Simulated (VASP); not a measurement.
A run of VASP 6.6.1 is set up as follows.

Contents of POSCAR:

```
ZnS
1.0
    1.9036300238      1.0990613067      9.3541347981
   -1.9036300238      1.0990613067      9.3541347981
    0.0000000000     -2.1981226134      9.3541347981
Zn S
3 3
Direct
    0.9999789175      0.9999789175      0.9999789175
    0.2222813884      0.2222813884      0.2222813884
    0.4445836769      0.4445836769      0.4445836769
    0.0868254531      0.0868254531      0.0868254531
    0.5313919999      0.5313919999      0.5313919999
    0.3089550238      0.3089550238      0.3089550238
```

File INCAR.step1:

```
PREC = Accurate
ENCUT = 520
ISMEAR = 0
SIGMA = 0.05
LREAL = False
LASPH = True
NELM = 100
NBANDS = 36
GGA = PE
ALGO = Normal
EDIFF = 1E-4
LWAVE = True
LCHARG = False
```

The input INCAR.step2:

```
PREC = Accurate
ENCUT = 520
EDIFF = 1E-6
ISMEAR = 0
SIGMA = 0.05
LREAL = False
LASPH = True
NELM = 100
ALGO = Normal
ISIF = 2
LWAVE = False
LCHARG = False
METAGGA = R2SCAN
LMIXTAU = True
NBANDS = 36
ISTART = 1
```

KPOINTS

```
Automatic mesh
0
Gamma
  6 6 6
```

Potentials or basis: VASP PAW PBE potentials, release 64 (Zn, S).

The run is started by

```bash
$ cat potpaw_PBE.64/Zn/POTCAR potpaw_PBE.64/S/POTCAR > POTCAR
$ cp INCAR.step1 INCAR
$ mpirun -np 1 vasp_std > vasp.out
$ cp INCAR.step2 INCAR
$ mpirun -np 1 vasp_std > vasp.out
```

Task: What does it give for the band gap on the k mesh?

Result: 2.77 eV.

Task: Predict the pressure.

Result: 0.4 GPa.

Stress tensor (GPa, compression positive):
```
 1.53  0.00  0.00
 0.00  1.53  0.00
 0.00  0.00 -1.76
```

Caveat: the cell differs from its parent crystal (all S atoms moved +0.100 Å, as atom 4 along Cartesian [0 0 1]); the PAW data sets were made with another functional, which shifts forces and pressure a little. A k mesh can miss the band edges.

Run time: the r2SCAN single point behind this (6 atoms in its input) took 30 min on one MPI rank of Intel Xeon 6975P-C (Granite Rapids). The host was shared, so the time is rough.
